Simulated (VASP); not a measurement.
# C (R-3m) in VASP: further runs, part 2 of 2

VASP 6.6.1.

## 3. Relaxation of the atoms, PBE (strained cell)

INCAR

```
PREC     = Accurate       # precision mode
ENCUT    = 520            # plane-wave cutoff, eV
EDIFF    = 1E-7           # SCF threshold, eV
ISMEAR   = 0              # smearing method
SIGMA    = 0.02           # smearing width, eV
LREAL    = False          # projectors in reciprocal space
LASPH    = True           # aspherical terms in the spheres
NELM     = 120            # most SCF steps
ALGO     = Normal         # electronic algorithm
ISIF     = 2              # what is computed and relaxed
LWAVE    = False          # write WAVECAR
LCHARG   = False          # write CHGCAR
GGA      = PE             # functional
IBRION   = 2              # ionic algorithm
NSW      = 60             # ionic steps
EDIFFG   = -0.002         # ionic threshold
GGA_COMPAT= False        
NELMIN   = 4
```

KPOINTS

```
regular mesh
0
Gamma
  9 9 9
```

POSCAR

```
C
1.0
   -0.0190485653      1.7846124615      1.7846124615
    1.7846124615     -0.0190485653      1.7846124615
    1.7846124615      1.7846124615     -0.0190485653
C
2
Direct
    0.0000000000      0.0000000000      0.0000000000
    0.2500000000      0.2500000000      0.2500000000
```

Potentials or basis: VASP PAW PBE potentials, release 64 (C).

Launch:

```bash
$ cat potpaw_PBE.64/C/POTCAR > POTCAR
$ mpirun -np 1 vasp_std > vasp.out
```

OUTCAR:

```text
PREC = Accurate
   ENCUT = 520
   EDIFF = 1E-7
   ISMEAR = 0
   LREAL = False
   LASPH = True
   NELM = 120
   ISIF = 2
   GGA = PE
   IBRION = 2
   NSW = 60
   EDIFFG = -0.002
   NELMIN = 4

 ion  position               nearest neighbor table
   1  0.000  0.000  0.000-   2 1.54   2 1.56   2 1.56   2 1.56
   2  0.250  0.250  0.250-   1 1.54   1 1.56   1 1.56   1 1.56

  LATTYP: Found a trigonal (rhomboedric) cell.
 ALAT       =     2.5238950302
 COS(alpha) =     0.4892983447

  Lattice vectors:

 A1 = (  -0.0190485653,   1.7846124615,   1.7846124615)
 A2 = (   1.7846124615,  -0.0190485653,   1.7846124615)
 A3 = (   1.7846124615,   1.7846124615,  -0.0190485653)

Analysis of symmetry for initial positions (statically):
=====================================================================
 Subroutine PRICEL returns:
 Original cell was already a primitive cell.

 Routine SETGRP: Setting up the symmetry group for a
 trigonal (rhombohedral) supercell.

 Subroutine GETGRP returns: Found 12 space group operations
 (whereof  6 operations were pure point group operations)
 out of a pool of 12 trial point group operations.

The static configuration has the point symmetry C_3v.
 The point group associated with its full space group is D_3d.

Analysis of symmetry for dynamics (positions and initial velocities):
=====================================================================
 Subroutine PRICEL returns:
 Original cell was already a primitive cell.

 Routine SETGRP: Setting up the symmetry group for a
 trigonal (rhombohedral) supercell.

 Subroutine GETGRP returns: Found 12 space group operations
 (whereof  6 operations were pure point group operations)
 out of a pool of 12 trial point group operations.

The dynamic configuration has the point symmetry C_3v.
 The point group associated with its full space group is D_3d.

 Subroutine INISYM returns: Found 12 space group operations
[... 131 lines left out ...]
  energy-cutoff  :      520.00
  volume of cell :       11.55
 maximum number of plane-waves:       325
   NGX =  9   NGY =  9   NGZ =  9

--------------------------------------- Ionic step        1  -------------------------------------------

 number of electron       8.0000000 magnetization

 Free energy of the ion-electron system (eV)
  ---------------------------------------------------
  ext. energy  EPLUGINS =         0.00000000
  ---------------------------------------------------
  free energy    TOTEN  =       -18.17672447 eV

  energy without entropy =      -18.17672447  energy(sigma->0) =      -18.17672447

------------------------ aborting loop because EDIFF is reached ----------------------------------------

  FORCE on cell =-STRESS in cart. coord.  units (eV):
  Direction    XX          YY          ZZ          XY          YZ          ZX
  --------------------------------------------------------------------------------------
  -------------------------------------------------------------------------------------
  Total       -0.3684484     -0.3684484     -0.3684484      0.4222061      0.4222061      0.4222061
  in kB      -51.1125389    -51.1125389    -51.1125389     58.5700091     58.5700091     58.5700091
  external PRESSURE =     -51.1125389 kB  Pullay stress =       0.0000000 kB
[... 59 lines left out ...]
--------------------------------------- Ionic step        3  -------------------------------------------

 number of electron       8.0000000 magnetization

 Free energy of the ion-electron system (eV)
  ---------------------------------------------------
  ext. energy  EPLUGINS =         0.00000000
  ---------------------------------------------------
  free energy    TOTEN  =       -18.17676623 eV

  energy without entropy =      -18.17676623  energy(sigma->0) =      -18.17676623

 E-fermi :   9.6462     XC(G=0): -13.1608

 val. band max:        9.4917982456   @ k =   0.0000   0.0000   0.0000
 cond. band min:      13.5766644486   @ k =   0.3333   0.3333  -0.0000
 fundamental gap:      4.0848662030
 Fermi energy:         9.6461937781

 k-point     1 :       0.0000    0.0000    0.0000
  band No.  band energies     occupation
      1     -11.7664      2.00000
      2       9.4605      2.00000
      3       9.4605      2.00000
      4       9.4918      2.00000
      5      14.8653      0.00000
      6      14.8653      0.00000
      7      15.2897      0.00000
      8      22.4188      0.00000
[... 243 lines left out ...]
 k-point    24 :       0.4444    0.4444   -0.0000
  band No.  band energies     occupation
      1      -4.8621      2.00000
      2      -1.3656      2.00000
      3       3.2830      2.00000
      4       3.5037      2.00000
      5      13.7366      0.00000
      6      14.9161      0.00000
      7      25.6144      0.00000
      8      25.6574      0.00000

 [... further k-points ...]

------------------------ aborting loop because EDIFF is reached ----------------------------------------

  FORCE on cell =-STRESS in cart. coord.  units (eV):
  Direction    XX          YY          ZZ          XY          YZ          ZX
  --------------------------------------------------------------------------------------
  -------------------------------------------------------------------------------------
  Total       -0.3698605     -0.3698605     -0.3698605      0.4190911      0.4190911      0.4190911
  in kB      -51.3084340    -51.3084340    -51.3084340     58.1378937     58.1378937     58.1378937
  external PRESSURE =     -51.3084340 kB  Pullay stress =       0.0000000 kB
[... 17 lines left out ...]
  FREE ENERGIE OF THE ION-ELECTRON SYSTEM (eV)
  ---------------------------------------------------
  free  energy   TOTEN  =       -18.1767662307 eV

  energy  without entropy=      -18.1767662307  energy(sigma->0) =      -18.17676623

 reached required accuracy - stopping structural energy minimisation
```

OSZICAR:

```text
N       E                     dE             d eps       ncg     rms          rms(c)
DAV:   1     0.217819212756E+00    0.21782E+00   -0.49895E+03  1384   0.990E+02
DAV:   2    -0.186670912261E+02   -0.18885E+02   -0.17643E+02  2144   0.112E+02
DAV:   3    -0.187821993545E+02   -0.11511E+00   -0.11511E+00  1440   0.117E+01
[... 16 lines left out ...]
   2 F= -.18176478E+02 E0= -.18176478E+02  d E =0.246356E-03
       N       E                     dE             d eps       ncg     rms          rms(c)
DAV:   1    -0.181767674902E+02   -0.28937E-03   -0.19519E-02  1360   0.136E+00    0.245E-02
DAV:   2    -0.181767690146E+02   -0.15244E-05   -0.96961E-05  1880   0.114E-01    0.141E-02
DAV:   3    -0.181767662052E+02    0.28093E-05   -0.10095E-05  1536   0.312E-02    0.139E-03
DAV:   4    -0.181767662307E+02   -0.25465E-07   -0.54870E-07  1504   0.810E-03
   3 F= -.18176766E+02 E0= -.18176766E+02  d E =-.417637E-04
```

CONTCAR:

```text
C
   1.00000000000000
    -0.0190485653000000    1.7846124615000001    1.7846124615000001
     1.7846124615000001   -0.0190485653000000    1.7846124615000001
     1.7846124615000001    1.7846124615000001   -0.0190485653000000
  C
     2
Direct
     0.9998788465643694    0.9998788465643694    0.9998788465643694
     0.2501211534356306    0.2501211534356306    0.2501211534356306

  0.00000000E+00  0.00000000E+00  0.00000000E+00
  0.00000000E+00  0.00000000E+00  0.00000000E+00
```

Wall time 20 s (1 thread of Intel Xeon (Emerald Rapids), shared host); peak memory 0.11 GiB.

Results:

```yaml
Free_energy: -18.1768 eV
Energy_gained_by_relaxing: 0.0 meV/atom
Ionic_steps: 3
Pressure_after_relaxing: -5.1 GPa
Band_gap_on_the_k_mesh: 4.08 eV (least direct gap 5.37 eV)
```

Stress tensor (GPa, compression positive):
```
-5.13  5.81  5.81
 5.81 -5.13  5.81
 5.81  5.81 -5.13
```

Final structure:
```
C
1.0
    -0.01905    1.78461    1.78461
     1.78461   -0.01905    1.78461
     1.78461    1.78461   -0.01905
C
2
Direct
  0.99988 0.99988 0.99988
  0.25012 0.25012 0.25012
```

Caveat: the cell differs from its parent crystal (strained cell). A k mesh can miss the band edges.

## 4. Relaxation of the atoms, PBE (strained cell)

INCAR

```
PREC = Accurate
ENCUT = 520
EDIFF = 1E-7
ISMEAR = 0
SIGMA = 0.02
LREAL = F
LASPH = T
NELM = 120
ALGO = Normal
ISIF = 2
LWAVE = F
LCHARG = F
GGA = PE
IBRION = 2
NSW = 60
EDIFFG = -0.002
GGA_COMPAT = F
NELMIN = 4
```

KPOINTS

```
Automatic mesh
0
Gamma
  9 9 9
```

POSCAR

```
C
1.0
    0.0166674946      1.8203285214      1.8203285214
    1.8203285214      0.0166674946      1.8203285214
    1.8203285214      1.8203285214      0.0166674946
C
2
Direct
   -0.0001100501     -0.0001100501     -0.0001100501
    0.2501100501      0.2501100501      0.2501100501
```

Launch:

```bash
$ cat potpaw_PBE.64/C/POTCAR > POTCAR
$ mpirun -np 1 vasp_std > vasp.out
```

It took 9.3 s on 1 thread of Intel Xeon 8481C, shared host; peak memory 0.12 GiB.

Results (log left out):

```
Free energy               : -18.1548 eV
Energy gained by relaxing : 0.0 meV/atom
Ionic steps               : 3
Pressure after relaxing   : -16.8 GPa
Band gap on the k mesh    : 4.04 eV (least direct gap 5.18 eV)
```

Stress tensor (GPa, compression positive):
```
-16.82  -4.60  -4.60
 -4.60 -16.82  -4.60
 -4.60  -4.60 -16.82
```

Final structure:
```
C
1.0
     0.01667    1.82033    1.82033
     1.82033    0.01667    1.82033
     1.82033    1.82033    0.01667
C
2
Direct
  0.00000 0.00000 0.00000
  0.25000 0.25000 0.25000
```

Levels at points of the mesh, in eV from the valence-band top:
| k point | band 2 | band 3 | band 4 | band 5 | band 6 | band 7 |
| --- | --- | --- | --- | --- | --- | --- |
| (0.00, 0.00, 0.00) | -0.01 | 0.00 | 0.00 | 5.18 | 5.59 | 5.59 |

Caveat: the cell differs from its parent crystal (strained cell). A k mesh can miss the band edges.

## 5. Summary

| task | cell | cutoff (eV) | gap on the mesh (eV) | pressure (GPa) |
| --- | --- | --- | --- | --- |
| single point | a = 2.524 Å, angles 60.7°, 2 atoms, atomic positions A | 600 | 4.09 | -5.8 |
| relaxation of the atoms | atoms relaxed from a = 2.524 Å, angles 60.7°, 2 atoms, atomic positions B | 520 | 4.08 | -5.1 |
| relaxation of the atoms | atoms relaxed from a = 2.574 Å, angles 59.4°, 2 atoms, atomic positions A | 520 | 4.04 | -16.8 |

Alike in all rows: level PBE; potentials or basis VASP PAW PBE potentials, release 64 (C); no spin polarisation; k mesh 9 × 9 × 9; smearing gaussian 0.02 eV.

Caveats: the cell stands under tension (at least some runs).

Total energies depend on the potentials used, so only differences within one code and one set of settings carry meaning.
